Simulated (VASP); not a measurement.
# Ho2Sb2N (P-62m) in VASP: relaxation of cell and atoms with PBE

Aim: the relaxation of cell and atoms of Ho2Sb2N with PBE.

Program: VASP 6.6.1. These are calculated values, not measurements. Logs are shortened: lines on timing, memory, paths and dates and some standing lists are left out, and cuts for length are marked.

## (1) The cell of the first run

It takes space group P-62m (No. 189, hexagonal). Conventional cell: a = 6.171 Å, b = 6.171 Å, c = 7.846 Å, α = 90.00°, β = 90.00°, γ = 120.00°. Ho (site symmetry 3) has 1 Ho at 2.51 Å and 3 Sb at 3.21 Å within 3.3 Å. Sb (site symmetry m2m) has 6 Sb at 3.04 to 3.13 Å and 4 Ho at 3.21 Å and 4 N at 3.48 to 3.55 Å within 4.0 Å. Within 2.2 Å of Sb (site symmetry -62m) lie 2 N at 1.68 Å. N (site symmetry 3m) has 1 Sb at 1.68 Å within 2.2 Å.

The cell was generated, and may not be a known phase.

## (2) Relaxation of cell and atoms, PBE

The input, INCAR:

```
PREC     = Accurate       # precision mode
ENCUT    = 600            # plane-wave cutoff, eV
EDIFF    = 1E-7           # SCF threshold, eV
ISMEAR   = 0              # smearing method
SIGMA    = 0.2            # smearing width, eV
LREAL    = False          # projectors in reciprocal space
LASPH    = True           # aspherical terms in the spheres
NELM     = 200            # most SCF steps
ALGO     = Normal         # electronic algorithm
ISIF     = 3              # what is computed and relaxed
LWAVE    = False          # write WAVECAR
LCHARG   = False          # write CHGCAR
GGA      = PE             # functional
IBRION   = 2              # ionic algorithm
NSW      = 36             # ionic steps
EDIFFG   = -0.08          # ionic threshold
GGA_COMPAT= False        
NELMIN   = 4            
LMAXMIX  = 6              # l up to which the mixer works
```

The input, KPOINTS:

```
Automatic mesh
0
Gamma
  3 3 2
```

The input, POSCAR:

```
Ho2Sb2N
1.0
    6.1714232000      0.0000000000      0.0000000000
   -3.0857116000      5.3446092700      0.0000000000
    0.0000000000      0.0000000000      7.8461564000
Ho Sb N
4 4 2
Direct
    0.3333333300      0.6666666700      0.6596890700
    0.3333333300      0.6666666700      0.3403109300
    0.6666666700      0.3333333300      0.3403109300
    0.6666666700      0.3333333300      0.6596890700
    0.5066480000      0.0000000000      0.0000000000
    0.0000000000      0.5066480000      0.0000000000
    0.4933520000      0.4933520000      0.0000000000
    0.0000000000      0.0000000000      0.0000000000
    0.0000000000      0.0000000000      0.7853010900
    0.0000000000      0.0000000000      0.2146989100
```

Potentials or basis: VASP PAW PBE potentials, release 64 (Ho_3, Sb, N), 4f in core.

Run with:

```
$ cat potpaw_PBE.64/Ho_3/POTCAR potpaw_PBE.64/Sb/POTCAR potpaw_PBE.64/N/POTCAR > POTCAR
$ mpirun -np 1 vasp_std > vasp.out
```

OUTCAR:

```text
PREC = Accurate
   ENCUT = 600
   EDIFF = 1E-7
   ISMEAR = 0
   LREAL = False
   LASPH = True
   NELM = 200
   ISIF = 3
   GGA = PE
   IBRION = 2
   NSW = 36
   EDIFFG = -0.08
   NELMIN = 4

 ion  position               nearest neighbor table
   1  0.333  0.667  0.660-   2 2.51   6 3.21   5 3.21   7 3.21   4 3.56   4 3.56   4 3.56
   2  0.333  0.667  0.340-   1 2.51   6 3.21   5 3.21   7 3.21   3 3.56   3 3.56   3 3.56
   3  0.667  0.333  0.340-   4 2.51   5 3.21   6 3.21   7 3.21   2 3.56   2 3.56   2 3.56
   4  0.667  0.333  0.660-   3 2.51   5 3.21   6 3.21   7 3.21   1 3.56   1 3.56   1 3.56
   5  0.507  0.000  0.000-   8 3.04   7 3.09   6 3.09   7 3.09   6 3.09   8 3.13   4 3.21   3 3.21
                             2 3.21   1 3.21
   6  0.000  0.507  0.000-   8 3.04   7 3.09   7 3.09   5 3.09   5 3.09   8 3.13   2 3.21   1 3.21
                             4 3.21   3 3.21
   7  0.493  0.493  0.000-   8 3.04   6 3.09   6 3.09   5 3.09   5 3.09   8 3.13   4 3.21   3 3.21
                             2 3.21   1 3.21
   8  0.000  0.000  0.000-   9 1.68  10 1.68   5 3.04   6 3.04   7 3.04   5 3.13   6 3.13   7 3.13

   9  0.000  0.000  0.785-   8 1.68
  10  0.000  0.000  0.215-   8 1.68

  LATTYP: Found a hexagonal cell.
 ALAT       =     6.1714232000
 C/A-ratio  =     1.2713690417

  Lattice vectors:

 A1 = (   6.1714232000,   0.0000000000,   0.0000000000)
 A2 = (  -3.0857116000,   5.3446092700,   0.0000000000)
 A3 = (   0.0000000000,   0.0000000000,   7.8461564000)

Analysis of symmetry for initial positions (statically):
=====================================================================
 Subroutine PRICEL returns:
 Original cell was already a primitive cell.

 Routine SETGRP: Setting up the symmetry group for a
 hexagonal supercell.

 Subroutine GETGRP returns: Found 12 space group operations
 (whereof 12 operations were pure point group operations)
 out of a pool of 24 trial point group operations.

The static configuration has the point symmetry D_3h.

Analysis of symmetry for dynamics (positions and initial velocities):
=====================================================================
 Subroutine PRICEL returns:
 Original cell was already a primitive cell.

 Routine SETGRP: Setting up the symmetry group for a
 hexagonal supercell.

 Subroutine GETGRP returns: Found 12 space group operations
 (whereof 12 operations were pure point group operations)
 out of a pool of 24 trial point group operations.

The dynamic configuration has the point symmetry D_3h.

 Subroutine INISYM returns: Found 12 space group operations
 (whereof 12 operations are pure point group operations),
 and found     1 'primitive' translations

[... 112 lines left out ...]
  volume/ion in A,a.u.               =      25.88       174.64
  Fermi-wavevector in a.u.,A,eV,Ry     =   1.038174  1.961864 14.664425  1.077805
  Thomas-Fermi vector in A             =   2.172646
   LORBIT       =      0    0 simple, 1 ext, 2 COOP (PROOUT), +10 PAW based schemes
   GGA     = PE    functional components
   LHFCALC =     F    Hartree Fock is set to
   AEXX    =    0.0000 exact exchange contribution
   IVDW    =     0    specifies the selected vdW correction
   LEPSILON=     F    determine dielectric tensor
   LRPA    =     F    only Hartree local field effects (RPA)
 conjugate gradient relaxation of ions
 non-spin polarized calculation
 Gauss-broadening in eV      SIGMA  =   0.20
  energy-cutoff  :      600.00
  volume of cell :      258.80
 maximum number of plane-waves:      8719
 NGX is ok and might be reduce to    50
   NGX = 25   NGY = 25   NGZ = 31

--------------------------------------- Ionic step        1  -------------------------------------------

 number of electron      66.0000005 magnetization

 Free energy of the ion-electron system (eV)
  ---------------------------------------------------
  ext. energy  EPLUGINS =         0.00000000
  ---------------------------------------------------
  free energy    TOTEN  =       -39.04573826 eV

  energy without entropy =      -38.91163765  energy(sigma->0) =      -38.97868795

------------------------ aborting loop because EDIFF is reached ----------------------------------------

  FORCE on cell =-STRESS in cart. coord.  units (eV):
  Direction    XX          YY          ZZ          XY          YZ          ZX
  --------------------------------------------------------------------------------------
  -------------------------------------------------------------------------------------
  Total        7.2358356      7.2358356     49.7528215      0.0000000      0.0000000      0.0000000
  in kB       44.7961842     44.7961842    308.0137091      0.0000000      0.0000000      0.0000000
  external PRESSURE =     132.5353592 kB  Pullay stress =       0.0000000 kB
[... 113 lines left out ...]
  FREE ENERGIE OF THE ION-ELECTRON SYSTEM (eV)
  ---------------------------------------------------
  free  energy   TOTEN  =       -43.1608520856 eV

  energy  without entropy=      -42.9368234173  energy(sigma->0) =      -43.04883775

 E-fermi :   4.5306     XC(G=0):  -9.4631

 val. band max:        4.4655676789   @ k =   0.3333   0.0000   0.5000
 cond. band min:       4.5508630820   @ k =   0.3333   0.0000   0.5000
 fundamental gap:      0.0852954031
 Fermi energy:         4.5306101435

 k-point     1 :       0.0000    0.0000    0.0000
  band No.  band energies     occupation
      1     -20.4465      2.00000
      2     -20.3818      2.00000
      3     -20.3524      2.00000
      4     -20.3524      2.00000
      5     -20.3141      2.00000
      6     -20.3141      2.00000
[... 241 lines left out ...]
     38       5.2530      0.00000
     39       5.7402      0.00000

[... ionic steps 4 to 17 ...]

--------------------------------------- Ionic step       18  -------------------------------------------

 number of electron      66.0000000 magnetization

------------------------ aborting loop because EDIFF is reached ----------------------------------------
[... 83 lines left out ...]
--------------------------------------- Ionic step       20  -------------------------------------------

 number of electron      65.9999999 magnetization

 Free energy of the ion-electron system (eV)
  ---------------------------------------------------
  ext. energy  EPLUGINS =         0.00000000
  ---------------------------------------------------
  free energy    TOTEN  =       -44.78355954 eV

  energy without entropy =      -44.61565827  energy(sigma->0) =      -44.69960891

 E-fermi :   3.3217     XC(G=0):  -8.7576

 val. band max:        3.2912625948   @ k =   0.3333   0.0000   0.5000
 cond. band min:       3.3450362826   @ k =   0.3333   0.0000   0.5000
 fundamental gap:      0.0537736878
 Fermi energy:         3.3216770190

 k-point     1 :       0.0000    0.0000    0.0000
  band No.  band energies     occupation
      1     -21.6213      2.00000
      2     -21.6213      2.00000
      3     -21.6052      2.00000
      4     -21.6052      2.00000
      5     -21.5973      2.00000
      6     -21.5644      2.00000
[... 278 lines left out ...]
  FREE ENERGIE OF THE ION-ELECTRON SYSTEM (eV)
  ---------------------------------------------------
  free  energy   TOTEN  =       -44.7835595449 eV

  energy  without entropy=      -44.6156582697  energy(sigma->0) =      -44.69960891

 reached required accuracy - stopping structural energy minimisation
```

OSZICAR:

```text
N       E                     dE             d eps       ncg     rms          rms(c)
DAV:   1     0.743190568435E+03    0.74319E+03   -0.26912E+04   492   0.167E+03
DAV:   2     0.849136867614E+02   -0.65828E+03   -0.64572E+03   702   0.751E+02
DAV:   3    -0.221548683220E+02   -0.10707E+03   -0.10261E+03   825   0.234E+02
[... 307 lines left out ...]
DAV:   7    -0.447835582046E+02    0.73868E-06   -0.21537E-05   784   0.221E-02    0.785E-03
DAV:   8    -0.447835598531E+02   -0.16485E-05   -0.29251E-06   672   0.116E-02    0.259E-03
DAV:   9    -0.447835597147E+02    0.13837E-06   -0.42389E-07   560   0.406E-03    0.147E-03
DAV:  10    -0.447835595768E+02    0.13794E-06   -0.97003E-08   360   0.251E-03    0.778E-04
DAV:  11    -0.447835595449E+02    0.31869E-07   -0.76227E-08   384   0.325E-03
  20 F= -.44783560E+02 E0= -.44699609E+02  d E =-.289398E-02
```

Run time: 21 min. Hardware: 1 thread of Intel Xeon 6975P-C (Granite Rapids), shared host; peak memory 0.49 GiB.

Results:

- Free energy: -44.7836 eV
- Relaxed volume: 31.66 Å³/atom
- Relaxed cell: a = 6.673 Å, b = 6.673 Å, c = 8.210 Å, α = 90.00°, β = 90.00°, γ = 120.00°
- Space group after relaxing (to 0.1 Å): P-62m (No. 189)
- Energy gained by relaxing: 573.8 meV/atom
- Ionic steps: 20
- Pressure after relaxing: -0.1 GPa
- Largest force after relaxing: 0.053 eV/Å
- Band gap on the k mesh: zero (bands 33 and 34 overlap by 0.51 eV)

Forces on the atoms (eV/Å):
```
Ho   0.000  0.000  0.053
Ho   0.000  0.000 -0.053
Ho   0.000  0.000 -0.053
Ho   0.000  0.000  0.053
Sb  -0.014  0.000  0.000
Sb   0.007 -0.012  0.000
Sb   0.007  0.012  0.000
Sb   0.000  0.000  0.000
N    0.000  0.000 -0.051
N    0.000  0.000  0.051
```

Stress tensor (GPa, compression positive):
```
-0.01  0.00  0.00
 0.00 -0.01  0.00
 0.00  0.00 -0.17
```

The path:
```tsv
step	energy change (eV)	largest force (eV/Å)	pressure (GPa)	volume (Å³)
1	0.0000	11.9878	13.25	258.80
2	-1.1930	1.2536	-7.49	343.71
3	-4.1151	2.0998	-3.02	292.82
4	-4.1686	2.1734	-2.53	290.31
5	-4.2166	2.3597	-1.15	284.09
6	-4.2183	2.3351	-1.35	284.89
7	-5.0090	1.3323	0.14	279.56
8	-5.3239	0.1454	3.60	271.89
9	-5.3432	0.2221	2.77	273.40
10	-5.5298	0.5903	-0.26	291.60
11	-5.5309	0.6443	-0.48	293.23
12	-5.6280	0.3868	-0.01	297.64
13	-5.6639	1.0711	1.66	306.68
14	-5.6864	0.1258	0.67	302.18
15	-5.6912	0.4679	1.05	304.11
16	-5.7208	0.5390	0.49	313.60
17	-5.7223	0.5699	0.36	316.35
18	-5.7340	0.1101	-0.37	318.06
19	-5.7349	0.1046	-0.22	317.69
20	-5.7378	0.0531	-0.07	316.59
```

Final structure:
```
Ho Sb N
1.0
     6.67287    0.00000    0.00000
    -3.33643    5.77887    0.00000
     0.00000    0.00000    8.21003
Ho Sb N
4 4 2
Direct
  0.33333 0.66667 0.71917
  0.33333 0.66667 0.28083
  0.66667 0.33333 0.28083
  0.66667 0.33333 0.71917
  0.50963 0.00000 0.00000
  0.00000 0.50963 0.00000
  0.49037 0.49037 0.00000
  0.00000 0.00000 0.00000
  0.00000 0.00000 0.76261
  0.00000 0.00000 0.23739
```

Caveat: the k points lie up to 0.38 Å⁻¹ apart in the final cell, too coarse for converged energies and pressures of a metal; the volume moved by over 15 % at a fixed basis, so the end points are rough; spin-orbit coupling is left out, which moves the levels of the heavy elements; the 4f electrons are frozen in the core, so they carry no moment and show no levels; the run has no spin polarisation; the relaxation stopped at a loose force limit of 0.08 eV/Å, so its end isn't a converged minimum.

The gap in the log of VASP goes by the Fermi energy; the results here count the filled bands.